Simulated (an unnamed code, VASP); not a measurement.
## InSb: VASP beside the unnamed code

```xyz
4
Lattice="4.6453 0.0000 0.0000 -2.3227 4.0230 0.0000 0.0000 0.0000 19.0491" Properties=species:S:1:pos:R:3 pbc="T T T"
In    0.0000    2.6820    5.2746
In   -3.3550    7.5989    9.8491
Sb    2.3227    1.3410    4.5000
Sb   -1.0323    6.2579    9.0746
```

Alike in both runs: task single point; functional PBE; dispersion D3(BJ); k mesh 6 × 6 × 1; occupations gaussian, width 0.05 eV; no spin polarisation.

|  | VASP | unnamed code |
| --- | --- | --- |
| version | VASP 6.6.1 | unnamed code |
| potentials or method | VASP PAW PBE potentials, release 64 (In_d, Sb), cutoff 400 eV | scalar-relativistic, plane waves, PAW |
| valence electrons in the cell | 36 | 56 |

```tsv
	VASP	unnamed code	unnamed code less VASP
gap on the k mesh at the Fermi level (eV)	0.13	0.14	+0.008
least direct gap on the mesh (eV)	0.13	0.14	+0.008
rms of the force components (eV/Å)	0.111	0.109	-0.0019
```

VASP's potentials hold 36 valence electrons a cell and the unnamed code's 56, so a difference there can come from the potentials and not from the codes.

Neither program's run includes spin-orbit coupling.

Cost of the runs:

- unnamed code: 19 s of wall time on 1 thread of an Arm Neoverse V2, started by `dft run input.yaml --threads 1 --pin off --max-ram 3072MiB --backend cpu --events-out ev --progress --plain --runs-dir out`.

Each run was timed once on a host shared with other jobs, which can slow it. A run may also have computed things that aren't shown. The unnamed code was a development build. These times show the scale of the cost.
